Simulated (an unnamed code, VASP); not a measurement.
One calculation of BN, two programs

Contents of INCAR:

```
PREC = Accurate ; ENCUT = 600
EDIFF = 1E-6 ; ISMEAR = 0
SIGMA = 0.05 ; LREAL = F
LASPH = T ; NELM = 120
ALGO = Normal ; ISIF = 2
LWAVE = F ; LCHARG = F
GGA = PS ; NBANDS = 36
GGA_COMPAT = F
```

Contents of KPOINTS:

```
Automatic mesh
0
Gamma
  10 10 2
```

POSCAR

```
BN
1.0
    1.8026024952     -1.8026024952      0.0000000000
    1.8026024952      0.0000000000     -1.8026024952
    8.2619281029      6.7597593569      6.6095424823
B N
6 6
Direct
    0.2760500000      0.2569555556      0.2291333333
    0.6510500000      0.6458444444      0.0624666667
   -0.0989500000     -0.1319333333      0.3958000000
    0.1510500000      0.0902888889      0.7291333333
    0.5260500000      0.4791777778      0.5624666667
   -0.2239500000      0.7014000000      0.8958000000
    0.5573000000      0.5208444444      0.4374666667
    0.9323000000      0.9097333333      0.2708000000
    0.1823000000      0.1319555556      0.6041333333
    0.4323000000      0.3541777778      0.9374666667
   -0.1927000000     -0.2569333333      0.7708000000
    0.3073000000      0.2986222222      0.1041333333
```

Input for the unnamed code:

```yaml
crystal:
  lattice:
    - [1.8026024952, -1.8026024952, 0.0]
    - [1.8026024952, 0.0, -1.8026024952]
    - [8.2619281029, 6.7597593569, 6.6095424823]
  atoms:
    - { symbol: B, position: [0.27605, 0.2569555556, 0.2291333333] }
    - { symbol: B, position: [0.65105, 0.6458444444, 0.0624666667] }
    - { symbol: B, position: [-0.09895, -0.1319333333, 0.3958] }
    - { symbol: B, position: [0.15105, 0.0902888889, 0.7291333333] }
    - { symbol: B, position: [0.52605, 0.4791777778, 0.5624666667] }
    - { symbol: B, position: [-0.22395, 0.7014, 0.8958] }
    - { symbol: "N", position: [0.5573, 0.5208444444, 0.4374666667] }
    - { symbol: "N", position: [0.9323, 0.9097333333, 0.2708] }
    - { symbol: "N", position: [0.1823, 0.1319555556, 0.6041333333] }
    - { symbol: "N", position: [0.4323, 0.3541777778, 0.9374666667] }
    - { symbol: "N", position: [-0.1927, -0.2569333333, 0.7708] }
    - { symbol: "N", position: [0.3073, 0.2986222222, 0.1041333333] }
basis:
  ecutwfc: 520.0
kpoints:
  mp_grid: { grid: [10, 10, 2] }
hamiltonian:
  xc: pbesol
  pseudopotentials: { kind: paw, paw: { folder: soft_1 } }
scf:
  occupations: { method: gaussian, width: 0.05 }
output:
  forces: true
  stress: true
  eigenvalues: true
```

Alike in both runs: task single point; functional PBEsol; k mesh 10 × 10 × 2; occupations gaussian, width 0.05 eV; no spin polarisation.

|  | VASP | unnamed code |
| --- | --- | --- |
| version | VASP 6.6.1 | unnamed code |
| potentials or method | VASP PAW PBE potentials, release 64 (B, N) | scalar-relativistic, plane waves, PAW |
| plane-wave cutoff (eV) | 600 | 520 |
| valence electrons in the cell | 48 | 48 |

|  | VASP | unnamed code | unnamed code less VASP |
| --- | --- | --- | --- |
| gap on the k mesh at the Fermi level (eV) | 1.69 | 1.69 | +0.003 |
| least direct gap on the mesh (eV) | 2.30 | 2.30 | +0.007 |
| pressure (GPa) | 4.6 | 4.2 | -0.46 |
| traceless stress, the component that is largest in VASP (GPa) | 14.72 | 14.76 | +0.041 |
| rms of the force components (eV/Å) | 0.939 | 0.942 | +0.0034 |

VASP's potentials were made for PBE, not for PBEsol, and the unnamed code warns of the same on its side. Atom by atom the forces differ by 0.006 eV/Å (rms over components).

How long it took:

|  | unnamed code | VASP |
| --- | --- | --- |
| wall time | 32 s | not given |
| run on | 2 threads | 1 core |
| processor | Arm Neoverse N1 | virtual AMD Turin |
| launch command | `dft run input.yaml --threads 2 --pin off --max-ram 4096MiB --backend cpu --events-out ev --progress --plain --runs-dir out` | `mpirun -np 1 vasp_std > vasp.out` |

Each time is that of a single run on a shared host, so it is rough. A run may also have computed things that aren't shown. The unnamed code was a development build. These times show the scale of the cost.
